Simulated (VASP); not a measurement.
# Co (P6_3/mmc) in VASP: notebook, part 2 of 2

VASP 6.6.1. Earlier steps stand in the parts before.

### Step 3. Single point, PBEsol, collinear spin, ferromagnetic start (11.62 Å³/atom)

This run uses another cell than the first one, of 11.62 Å³/atom.

File INCAR:

```
SYSTEM = Co
PREC     = Accurate       ! precision mode
ENCUT    = 520            ! plane-wave cutoff, eV
EDIFF    = 1E-7           ! SCF threshold, eV
ISMEAR   = -1             ! smearing method
SIGMA    = 0.05           ! smearing width, eV
LREAL    = .False.        ! projectors in reciprocal space
LASPH    = .True.         ! aspherical terms in the spheres
NELM     = 150            ! most SCF steps
ALGO     = Normal         ! electronic algorithm
ISIF     = 2              ! what is computed and relaxed
LWAVE    = .False.        ! write WAVECAR
LCHARG   = .True.         ! write CHGCAR
ISPIN    = 2              ! spin polarisation
MAGMOM   = 1.653 1.653 1.672 1.672 ! initial moments
LORBIT   = 11             ! projections on sites
LMAXMIX  = 4              ! l up to which the mixer works
GGA      = PS             ! functional
LELF     = .True.         ! ELF
LVHAR    = .True.       
NBANDS   = 30             ! bands
```

File KPOINTS:

```
regular mesh
0
Gamma
  16 16 5
  0 0 0
```

File POSCAR:

```
Co
1.0
    2.5493697542      0.0000000000      0.0000000000
   -1.2746848771      2.2078189708      0.0000000000
    0.0000000000      0.0000000000      8.2612869518
Co
4
Direct
    0.0000000000      0.0000000000      1.0000000000
    1.0000000000      1.0000000000      0.5000000000
    0.3333333333      0.6666666667      0.2500000000
    0.6666666667      0.3333333333      0.7500000000
```

Potentials or basis: VASP PAW PBE potentials, release 64 (Co).

The run is started by

```console
cat potpaw_PBE.64/Co/POTCAR > POTCAR
mpirun -np 1 vasp_std > vasp.out
```

OUTCAR:

```text
SYSTEM = Co
   PREC = Accurate
   ENCUT = 520
   EDIFF = 1E-7
   ISMEAR = -1
   LREAL = .False.
   LASPH = .True.
   NELM = 150
   ISIF = 2
   ISPIN = 2
   LORBIT = 11
   GGA = PS

 ion  position               nearest neighbor table
   1  0.000  0.000  0.000-   3 2.54   4 2.54   4 2.54   3 2.54   4 2.54   3 2.54
   2  0.000  0.000  0.500-   3 2.54   4 2.54   4 2.54   3 2.54   4 2.54   3 2.54
   3  0.333  0.667  0.250-   1 2.54   2 2.54   1 2.54   2 2.54   1 2.54   2 2.54
   4  0.667  0.333  0.750-   1 2.54   2 2.54   1 2.54   2 2.54   1 2.54   2 2.54

  LATTYP: Found a hexagonal cell.
 ALAT       =     2.5493697542
 C/A-ratio  =     3.2405212850

  Lattice vectors:

 A1 = (   2.5493697542,   0.0000000000,   0.0000000000)
 A2 = (  -1.2746848771,   2.2078189708,   0.0000000000)
 A3 = (   0.0000000000,   0.0000000000,   8.2612869518)

Analysis of symmetry for initial positions (statically):
=====================================================================
 Subroutine PRICEL returns:
 Original cell was already a primitive cell.

 Routine SETGRP: Setting up the symmetry group for a
 hexagonal supercell.

 Subroutine GETGRP returns: Found 24 space group operations
 (whereof 12 operations were pure point group operations)
 out of a pool of 24 trial point group operations.

The static configuration has the point symmetry D_3d.
 The point group associated with its full space group is D_6h.

Analysis of symmetry for dynamics (positions and initial velocities):
=====================================================================
 Subroutine PRICEL returns:
 Original cell was already a primitive cell.

 Routine SETGRP: Setting up the symmetry group for a
 hexagonal supercell.

 Subroutine GETGRP returns: Found 24 space group operations
 (whereof 12 operations were pure point group operations)
 out of a pool of 24 trial point group operations.

The dynamic configuration has the point symmetry D_3d.
 The point group associated with its full space group is D_6h.

Analysis of structural, dynamic, and magnetic symmetry:
[... 166 lines left out ...]
 val. band max:        9.1924934623   @ k =   0.3750  -0.0000   0.0000
 cond. band min:       9.1928459168   @ k =   0.0625  -0.0000   0.0000
 fundamental gap:      0.0003524545
 Fermi energy:         9.1927108431

 spin component 1

 k-point     1 :       0.0000    0.0000    0.0000
  band No.  band energies     occupation
      1       0.5565      1.00000
      2       2.6901      1.00000
      3       2.7108      1.00000
      4       4.2924      1.00000
      5       6.3142      1.00000
      6       6.3414      1.00000
[... 781 lines left out ...]
     29      20.2251      0.00000
     30      21.7386      0.00000

 [... further k-points ...]

 spin component 2

 k-point     1 :       0.0000    0.0000    0.0000
  band No.  band energies     occupation
      1       0.6114      1.00000
      2       2.8178      1.00000
      3       2.8236      1.00000
      4       5.2689      1.00000
      5       7.7191      1.00000
      6       7.7713      1.00000
[... 781 lines left out ...]
     29      20.7772      0.00000
     30      22.2290      0.00000

 [... further k-points ...]

------------------------ aborting loop because EDIFF is reached ----------------------------------------

  FORCE on cell =-STRESS in cart. coord.  units (eV):
  Direction    XX          YY          ZZ          XY          YZ          ZX
  --------------------------------------------------------------------------------------
  -------------------------------------------------------------------------------------
  Total       -6.0840982     -6.0840982     -6.1972330      0.0000000      0.0000000      0.0000000
  in kB     -209.6345200   -209.6345200   -213.5327091      0.0000000      0.0000000      0.0000000
  external PRESSURE =    -210.9339163 kB  Pullay stress =       0.0000000 kB

 VOLUME and BASIS-vectors are now :
 -----------------------------------------------------------------------------
  energy-cutoff  :      520.00
  volume of cell :       46.50
      direct lattice vectors                 reciprocal lattice vectors
     2.549369754  0.000000000  0.000000000     0.392253810  0.226467843  0.000000000
    -1.274684877  2.207818971  0.000000000     0.000000000  0.452935686  0.000000000
     0.000000000  0.000000000  8.261286952     0.000000000  0.000000000  0.121046516

 POSITION                                       TOTAL-FORCE (eV/Angst)
 -----------------------------------------------------------------------------------
      0.00000      0.00000      0.00000         0.000000      0.000000      0.000000
      0.00000      0.00000      4.13064         0.000000      0.000000      0.000000
     -0.00000      1.47188      2.06532         0.000000      0.000000      0.000000
      1.27468      0.73594      6.19597        -0.000000      0.000000     -0.000000
 -----------------------------------------------------------------------------------
    total drift:                                0.000000     -0.000000      0.000000

  FREE ENERGIE OF THE ION-ELECTRON SYSTEM (eV)
  ---------------------------------------------------
  free  energy   TOTEN  =       -30.5521234704 eV

  energy  without entropy=      -30.5170603234  energy(sigma->0) =      -30.53459190

 total charge

# of ion       s       p       d       tot
------------------------------------------
    1        0.463   0.468   7.215   8.146
    2        0.463   0.468   7.215   8.146
    3        0.463   0.470   7.208   8.141
    4        0.463   0.470   7.208   8.141
--------------------------------------------------
tot          1.852   1.877  28.846  32.574

 magnetization (x)

# of ion       s       p       d       tot
------------------------------------------
    1       -0.013  -0.047   1.754   1.694
    2       -0.013  -0.047   1.754   1.694
    3       -0.013  -0.048   1.771   1.710
    4       -0.013  -0.048   1.771   1.710
--------------------------------------------------
tot         -0.052  -0.190   7.051   6.809
```

OSZICAR:

```text
N       E                     dE             d eps       ncg     rms          rms(c)
DAV:   1     0.234732070973E+03    0.23473E+03   -0.15137E+04 10912   0.156E+03
DAV:   2    -0.210589914978E+02   -0.25579E+03   -0.23908E+03 10800   0.306E+02
[... 11 lines left out ...]
DAV:  14    -0.305521225103E+02    0.42646E-04   -0.11048E-04 20094   0.185E-01    0.378E-02
DAV:  15    -0.305521286538E+02   -0.61435E-05   -0.33971E-05 17244   0.662E-02    0.459E-02
DAV:  16    -0.305521225010E+02    0.61528E-05   -0.22200E-05 12810   0.104E-01    0.490E-03
DAV:  17    -0.305521232808E+02   -0.77981E-06   -0.18851E-06 13992   0.120E-02    0.592E-03
DAV:  18    -0.305521233989E+02   -0.11809E-06   -0.35663E-07  8546   0.128E-02    0.121E-03
DAV:  19    -0.305521234704E+02   -0.71484E-07   -0.57446E-08  6108   0.322E-03
   1 F= -.30552123E+02 E0= -.30534592E+02  d E =-.350631E-01  mag=     6.7036
```

stdout:

```text
POSCAR found type information on POSCAR Co
 POSCAR found :  1 types and       4 ions
 scaLAPACK will be used
 -----------------------------------------------------------------------------
|                                                                             |
|                                                                             |
|     You enforced a specific xc type in the INCAR file but a different       |
|     I HOPE YOU KNOW WHAT YOU ARE DOING!                                     |
|                                                                             |
 -----------------------------------------------------------------------------

 LDA part: xc-table for (Slater+PW92), standard interpolation
 POSCAR, INCAR and KPOINTS ok, starting setup
 FFT: planning ... GRIDC
 FFT: planning ... GRID_SOFT
 FFT: planning ... GRID
 WAVECAR not read
 entering main loop
```

Wall time 2.3 min (1 thread of Intel Xeon 6975P-C (Granite Rapids), shared host); peak memory 0.29 GiB.

What came out:

```
Free energy                                           : -30.5521 eV
Pressure                                              : -21.1 GPa
Net moment                                            : 6.70 μB per cell
Site moments                                          : Co +1.69, +1.71 (each value once) μB
Valence electrons inside the program's atomic spheres : Co 8.15, 8.14 (each value once)
```

Caveat: the cell stands under tension; the PAW data sets were made with another functional, which shifts forces and pressure a little.
